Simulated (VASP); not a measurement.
Si2W:

```
CELL_PARAMETERS angstrom
-1.60690 1.60690 3.91495
1.60690 -1.60690 3.91495
1.60690 1.60690 -3.91495
ATOMIC_POSITIONS crystal
W 0.00000 0.00000 0.00000
Si 0.66530 0.66530 0.00000
Si 0.33470 0.33470 0.00000
```

| Item | Value |
| --- | --- |
| Program | VASP 6.6.1 |
| Task | relaxation of cell and atoms |
| Functional | revPBE |
| Potentials or basis | VASP PAW PBE potentials, release 64 (W_sv, Si) |
| Cutoff | 600 eV |
| k mesh | 12 × 12 × 12 |
| Occupations | fermi-dirac, width 0.05 eV |
| Spin | no spin polarisation |

At the start: pressure 5.2 GPa; volume 13.48 Å³/atom.

Q: Where does the relaxation end?

A: Over 6 steps the energy falls by 5.0 meV/atom and the volume is 13.78 Å³/atom (+2.3 %); space group I4/mmm (No. 139, to 0.1 Å) before and after.

Step by step:
```tsv
step	energy change (eV)	largest force (eV/Å)	pressure (GPa)	volume (Å³)
1	0.0000	0.1065	5.18	40.44
2	0.0296	0.1486	-7.96	43.04
3	-0.0148	0.0069	-0.05	41.36
4	-0.0148	0.0087	0.05	41.34
5	-0.0149	0.0020	0.06	41.35
6	-0.0149	0.0038	0.06	41.35
```

Final structure:
```
W Si
1.0
    -1.61907    1.61907    3.94343
     1.61907   -1.61907    3.94343
     1.61907    1.61907   -3.94343
W Si
1 2
Direct
  0.00000 0.00000 0.00000
  0.66557 0.66557 0.00000
  0.33443 0.33443 0.00000
```

Caveat: the PAW data sets were made with another functional, which shifts forces and pressure a little.

Run time: the revPBE cell relaxation behind this (3 atoms in its input) took 11 min (wall time) on one MPI rank of AMD EPYC 7R43 (Zen 3). Command: `mpirun -np 1 vasp_std > vasp.out`. The host was shared with other jobs.
